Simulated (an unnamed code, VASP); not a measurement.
One calculation of Ge, two programs

Contents of INCAR:

```
PREC = Accurate ; ENCUT = 520
EDIFF = 1E-6 ; ISMEAR = 0
SIGMA = 0.15 ; LREAL = False
LASPH = True ; NELM = 60
ALGO = Normal ; ISIF = 2
LWAVE = False ; LCHARG = True
GGA = CA ; LELF = True
LVHAR = True ; NBANDS = 21
```

Contents of KPOINTS:

```
Automatic mesh
0
Gamma
  14 14 14
```

POSCAR

```
Ge
1.0
    0.0000000000      2.8107124513      2.8107124513
    2.8107124513      0.0000000000      2.8107124513
    2.8107124513      2.8107124513      0.0000000000
Ge
2
Direct
    0.5000000000      0.5000000000      0.4824955413
    0.7500000000      0.7500000000      0.7675044587
```

Input for the unnamed code:

```yaml
crystal:
  lattice:
    - [0.0, 2.8107124513, 2.8107124513]
    - [2.8107124513, 0.0, 2.8107124513]
    - [2.8107124513, 2.8107124513, 0.0]
  atoms:
    - { symbol: Ge, position: [0.5, 0.5, 0.4824955413] }
    - { symbol: Ge, position: [0.75, 0.75, 0.7675044587] }
basis:
  ecutwfc: 420
kpoints:
  mp_grid: { grid: [14, 14, 14] }
hamiltonian:
  xc: lda
  pseudopotentials: { kind: paw, paw: { folder: soft_1 } }
scf:
  occupations: { method: gaussian, width: 0.15 }
output:
  forces: true
  stress: true
  eigenvalues: true
```

Change from the starting cell: mode 4 frozen in at -0.049 Å and mode 5 at -0.049 Å (largest displacements).

Alike in both runs: task single point; functional LDA; k mesh 14 × 14 × 14; occupations gaussian, width 0.15 eV; no spin polarisation.

```csv
,VASP,unnamed code
version,VASP 6.6.1,unnamed code
potentials or method,"VASP PAW LDA potentials, release 64 (Ge_d)","scalar-relativistic, plane waves, PAW"
plane-wave cutoff (eV),520,420
valence electrons in the cell,28,28
```

The unnamed code gave:

* gap on the k mesh at the Fermi level (eV): none
* pressure (GPa): 0.7
* traceless stress, the component that is largest in VASP (GPa): -3.16
* rms of the force components (eV/Å): 0.917

**Question.** Which values does VASP return?

**Answer.** gap on the k mesh at the Fermi level (eV): none; pressure (GPa): 0.9; traceless stress, the component that is largest in VASP (GPa): -3.20; rms of the force components (eV/Å): 0.925.

The unnamed code warns that its potentials were made for another functional, while VASP's fit it. LDA's correlation is that of Perdew and Zunger in VASP and of Perdew and Wang (1992) in the unnamed code. Atom by atom the forces differ by 0.008 eV/Å (rms over components). A gap of «none» marks a metal or a gap that the smearing closes.

Cost of the runs:

- unnamed code: 8.9 s of wall time on 1 thread of an AMD EPYC 9R45 (Zen 5), started by `dft run input.yaml --threads 1 --pin off --max-ram 2048MiB --backend cpu --events-out ev --progress --plain --runs-dir out`.

Each time is that of a single run on a host shared with other jobs, which can slow it. A run may also have computed things that aren't shown. The unnamed code was a development build.
